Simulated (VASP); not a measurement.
# Cr (Fd-3m) in VASP: single point with LDA

Aim: the single point of Cr with LDA.

All numbers are computed with VASP 6.6.1; they aren't measurements. Logs are shortened: lines on timing, memory, paths and dates and some standing lists are left out, and cuts for length are marked.

**1. The cell of the first run**

Symmetry: Fd-3m, No. 227, cubic system. The conventional cell has a = 4.876 Å, b = 4.876 Å, c = 4.876 Å, α = 90.00°, β = 90.00°, γ = 90.00°. Within 2.8 Å of Cr (site symmetry -43m) lie 4 Cr at 2.11 Å.

This isn't the form of Cr at room conditions, which is bcc.

**2. Single point, LDA (14.49 Å³/atom)**

Contents of INCAR:

```
SYSTEM = Cr
  ALGO = Normal
  EDIFF = 1E-6
  ENCUT = 700
  GGA = CA
  GGA_COMPAT = .False.
  ISIF = 2
  ISMEAR = -1
  LASPH = .True.
  LCHARG = .True.
  LELF = .True.
  LREAL = .False.
  LVHAR = .True.
  LWAVE = .False.
  NBANDS = 21
  NELM = 120
  PREC = Accurate
  SIGMA = 0.1
```

Contents of KPOINTS:

```
k-points
0
Gamma
  18 18 18
  0 0 0
```

Contents of POSCAR:

```
Cr
1.0
    0.0000000000      2.4379798214      2.4379798214
    2.4379798214      0.0000000000      2.4379798214
    2.4379798214      2.4379798214      0.0000000000
Cr
2
Direct
    0.1250000000      0.1250000000      0.1250000000
    0.8750000000      0.8750000000      0.8750000000
```

Potentials or basis: VASP PAW LDA potentials, release 64 (Cr_sv).

The run is started by

```
> cat potpaw_LDA.64/Cr_sv/POTCAR > POTCAR
> mpirun -np 1 vasp_std > vasp.out
```

OUTCAR:

```text
SYSTEM = Cr
   EDIFF = 1E-6
   ENCUT = 700
   GGA = CA
   ISIF = 2
   ISMEAR = -1
   LASPH = .True.
   LREAL = .False.
   NELM = 120
   PREC = Accurate

 ion  position               nearest neighbor table
   1  0.125  0.125  0.125-   2 2.11   2 2.11   2 2.11   2 2.11
   2  0.875  0.875  0.875-   1 2.11   1 2.11   1 2.11   1 2.11

  LATTYP: Found a face centered cubic cell.
 ALAT       =     4.8759596428

  Lattice vectors:

 A1 = (   0.0000000000,   2.4379798214,   2.4379798214)
 A2 = (   2.4379798214,   0.0000000000,   2.4379798214)
 A3 = (   2.4379798214,   2.4379798214,   0.0000000000)

Analysis of symmetry for initial positions (statically):
=====================================================================
 Subroutine PRICEL returns:
 Original cell was already a primitive cell.

 Routine SETGRP: Setting up the symmetry group for a
 face centered cubic supercell.

 Subroutine GETGRP returns: Found 48 space group operations
 (whereof 12 operations were pure point group operations)
 out of a pool of 48 trial point group operations.

The static configuration has the point symmetry D_3d.
 The point group associated with its full space group is O_h .

Analysis of symmetry for dynamics (positions and initial velocities):
=====================================================================
 Subroutine PRICEL returns:
 Original cell was already a primitive cell.

 Routine SETGRP: Setting up the symmetry group for a
 face centered cubic supercell.

 Subroutine GETGRP returns: Found 48 space group operations
 (whereof 12 operations were pure point group operations)
 out of a pool of 48 trial point group operations.

The dynamic configuration has the point symmetry D_3d.
 The point group associated with its full space group is O_h .

 Subroutine INISYM returns: Found 48 space group operations
 (whereof 12 operations are pure point group operations),
 and found     1 'primitive' translations

----------------------------------------------------------------------------------------

                                     Primitive cell

  volume of cell :      28.9815

  direct lattice vectors                    reciprocal lattice vectors
     0.000000000  2.437979821  2.437979821    -0.205087834  0.205087834  0.205087834
     2.437979821  0.000000000  2.437979821     0.205087834 -0.205087834  0.205087834
     2.437979821  2.437979821  0.000000000     0.205087834  0.205087834 -0.205087834

  length of vectors
[... 80 lines left out ...]
   ENCUT  =  700.0 eV  51.45 Ry    7.17 a.u.   7.44  7.44  7.44*2*pi/ulx,y,z
   NELM   =    120;   NELMIN=  2; NELMDL= -5     # of ELM steps
   EDIFF  = 0.1E-05   stopping-criterion for ELM
   LREAL  =      F    real-space projection
   EDIFFG = 0.1E-04   stopping-criterion for IOM
   NSW    =      0    number of steps for IOM
   IBRION =     -1    ionic relax: 0-MD 1-quasi-New 2-CG
   NFREE  =      0    steps in history (QN), initial steepest desc. (CG)
   ISIF   =      2    stress and relaxation
   ISYM   =      2    0-nonsym 1-usesym 2-fastsym
   POTIM  = 0.5000    time-step for ionic-motion
   TEBEG  =    0.0;   TEEND  =   0.0 temperature during run
   PSTRESS=    0.0 pullay stress
   NELECT =      28.0000    total number of electrons
   NUPDOWN=      -1.0000    fix difference up-down
   EMIN   =  10.00;   EMAX   =-10.00  energy-range for DOS
   EFERMI =   0.00;   METHOD = LEGACY
   ISMEAR =    -1;   SIGMA  =   0.10  broadening in eV -4-tet -1-fermi 0-gaus
   EFERMI_NEDOS =   21; number of points for ismear=-14 and -15
   IALGO  =     38    algorithm
   IMIX   =      4    mixing-type and parameters
     AMIX     =   0.40;   BMIX     =  1.00
     AMIX_MAG =   1.60;   BMIX_MAG =  1.00
  volume/ion in A,a.u.               =      14.49        97.79
  Fermi-wavevector in a.u.,A,eV,Ry     =   1.618406  3.058343 35.636884  2.619237
  Thomas-Fermi vector in A             =   2.712674
   LORBIT       =      0    0 simple, 1 ext, 2 COOP (PROOUT), +10 PAW based schemes
   GGA     = CA    functional components
   LHFCALC =     F    Hartree Fock is set to
   AEXX    =    0.0000 exact exchange contribution
   IVDW    =     0    specifies the selected vdW correction
   LEPSILON=     F    determine dielectric tensor
   LRPA    =     F    only Hartree local field effects (RPA)
 non-spin polarized calculation
  energy-cutoff  :      700.00
  volume of cell :       28.98
 maximum number of plane-waves:      1243
 NGX is ok and might be reduce to    30
   NGX = 15   NGY = 15   NGZ = 15

 number of electron      28.0000016 magnetization

 Free energy of the ion-electron system (eV)
  ---------------------------------------------------
  ext. energy  EPLUGINS =         0.00000000
  ---------------------------------------------------
  free energy    TOTEN  =       -16.90800723 eV

  energy without entropy =      -16.79618818  energy(sigma->0) =      -16.85209770

 E-fermi :   9.7691     XC(G=0): -12.3639

 val. band max:        9.7646400865   @ k =  -0.2222   0.2778   0.0556
 cond. band min:       9.7712720821   @ k =   0.3333   0.1111   0.0556
 fundamental gap:      0.0066319957
 Fermi energy:         9.7691225314

 k-point     1 :       0.0000    0.0000    0.0000
  band No.  band energies     occupation
      1     -60.6735      2.00000
      2     -59.7400      2.00000
      3     -32.6786      2.00000
      4     -32.6786      2.00000
      5     -32.6786      2.00000
      6     -31.5365      2.00000
[... 565 lines left out ...]
     20      18.7982      0.00000
     21      21.9516      0.00000

 [... further k-points ...]

------------------------ aborting loop because EDIFF is reached ----------------------------------------

  FORCE on cell =-STRESS in cart. coord.  units (eV):
  Direction    XX          YY          ZZ          XY          YZ          ZX
  --------------------------------------------------------------------------------------
  -------------------------------------------------------------------------------------
  Total        0.9604399      0.9604399      0.9604399     -0.0000000      0.0000000     -0.0000000
  in kB       53.0958371     53.0958371     53.0958371     -0.0000000      0.0000000     -0.0000000
  external PRESSURE =      53.0958371 kB  Pullay stress =       0.0000000 kB

 VOLUME and BASIS-vectors are now :
 -----------------------------------------------------------------------------
  energy-cutoff  :      700.00
  volume of cell :       28.98
      direct lattice vectors                 reciprocal lattice vectors
     0.000000000  2.437979821  2.437979821    -0.205087834  0.205087834  0.205087834
     2.437979821  0.000000000  2.437979821     0.205087834 -0.205087834  0.205087834
     2.437979821  2.437979821  0.000000000     0.205087834  0.205087834 -0.205087834

 POSITION                                       TOTAL-FORCE (eV/Angst)
 -----------------------------------------------------------------------------------
      0.60949      0.60949      0.60949        -0.000000     -0.000000      0.000000
      4.26646      4.26646      4.26646         0.000000      0.000000     -0.000000
 -----------------------------------------------------------------------------------
    total drift:                               -0.000000      0.000000      0.000000

  FREE ENERGIE OF THE ION-ELECTRON SYSTEM (eV)
  ---------------------------------------------------
  free  energy   TOTEN  =       -16.9080072259 eV

  energy  without entropy=      -16.7961881830  energy(sigma->0) =      -16.85209770
```

stdout:

```text
POSCAR found type information on POSCAR Cr
 POSCAR found :  1 types and       2 ions
 scaLAPACK will be used
 LDA part: xc-table for (Slater(with rela. corr.)+CA(PZ))
 , standard interpolation
 POSCAR, INCAR and KPOINTS ok, starting setup
 FFT: planning ... GRIDC
 FFT: planning ... GRID_SOFT
 FFT: planning ... GRID
 WAVECAR not read
 entering main loop
```

Run time: 2.1 min. Hardware: 1 thread of Intel Xeon Platinum 8488C (Sapphire Rapids), shared host; peak memory 0.25 GiB.

What came out:

```
Free energy            : -16.9080 eV
Pressure               : 5.3 GPa
Band gap on the k mesh : zero (bands 14 and 15 overlap by 0.63 eV)
```

Caveat: the cell stands under pressure; the run has no spin polarisation.
